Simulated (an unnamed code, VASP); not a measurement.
# Two plane-wave programs on CsI

The input POSCAR:

```
CsI
1.0
    0.0000000000      3.7475669693      3.7475669693
    3.7475669693      0.0000000000      3.7475669693
    3.7475669693      3.7475669693      0.0000000000
Cs I
1 1
Direct
    0.0000000000      0.0000000000      0.0000000000
    0.5000000000      0.5000000000      0.5000000000
```

File INCAR.step1:

```
SYSTEM = CsI
ALGO = Normal
EDIFF = 1E-5
ENCUT = 400
GGA = PE
GGA_COMPAT = .FALSE.
ISIF = 2
ISMEAR = 0
LASPH = .TRUE.
LCHARG = .FALSE.
LREAL = .FALSE.
LWAVE = .TRUE.
NBANDS = 15
NELM = 120
PREC = Accurate
SIGMA = 0.01
```

The input INCAR.step2:

```
SYSTEM = CsI
ALGO = Normal
EDIFF = 1E-6
ENCUT = 400
GGA = PE
GGA_COMPAT = .FALSE.
HFSCREEN = 0.2079
ISIF = 2
ISMEAR = 0
ISTART = 1
LASPH = .TRUE.
LCHARG = .FALSE.
LHFCALC = .TRUE.
LREAL = .FALSE.
LWAVE = .FALSE.
NBANDS = 15
NELM = 120
PREC = Accurate
PRECFOCK = Normal
SIGMA = 0.01
```

The input KPOINTS:

```
k-points
0
G
  4 4 4
  0 0 0
```

Input for the unnamed code:

```yaml
crystal:
  lattice:
    - [0.0, 3.7475669693, 3.7475669693]
    - [3.7475669693, 0.0, 3.7475669693]
    - [3.7475669693, 3.7475669693, 0.0]
  atoms:
    - { symbol: Cs, position: [0.0, 0.0, 0.0] }
    - { symbol: I, position: [0.5, 0.5, 0.5] }
kpoints:
  mp_grid: { grid: [4, 4, 4] }
  band_path:
    path:
      - [0.0, 0.0, 0.0]
      - [0.5, 0.0, 0.5]
      - [0.625, 0.25, 0.625]
      - [0.375, 0.375, 0.75]
      - [0.5, 0.5, 0.5]
      - [0.5, 0.25, 0.75]
    npoints: 1
hamiltonian:
  xc: hse06
scf:
  occupations: { method: fixed }
  n_extra_bands: 4
output:
  forces: true
  stress: true
  eigenvalues: true
```

Change from the starting cell: hydrostatic strain -3.7%.

Alike in both runs: task single point; functional HSE06; k mesh 4 × 4 × 4; no spin polarisation.

|  | VASP | unnamed code |
| --- | --- | --- |
| version | VASP 6.6.1 | unnamed code |
| potentials or method | VASP PAW PBE potentials, release 64 (Cs_sv, I) | plane waves, PAW |
| plane-wave cutoff (eV) | 400 | 420 |
| occupations | gaussian, width 0.01 eV | fixed |
| valence electrons in the cell | 16 | 26 |

```csv
,VASP,unnamed code,unnamed code less VASP
gap on the k mesh at the Fermi level (eV),5.14,5.16,+0.018
pressure (GPa),1.5,1.5,+0.01
```

VASP's potentials hold 16 valence electrons a cell and the unnamed code's 26, so a difference there can come from the potentials and not from the codes. The unnamed code's warnings: stress exchange threshold loose, stress scf threshold loose.

Spin-orbit coupling is off throughout.

Run times:

- unnamed code: 57 s of wall time on 4 threads of an Arm Neoverse N1, started by `dft run input.yaml --threads 4 --pin off --max-ram 3686MiB --backend cpu --events-out ev --progress --plain --runs-dir out`.

Each time is that of a single run on a shared host, so it is rough. A time includes anything else that the run computed. The unnamed code was a development build.
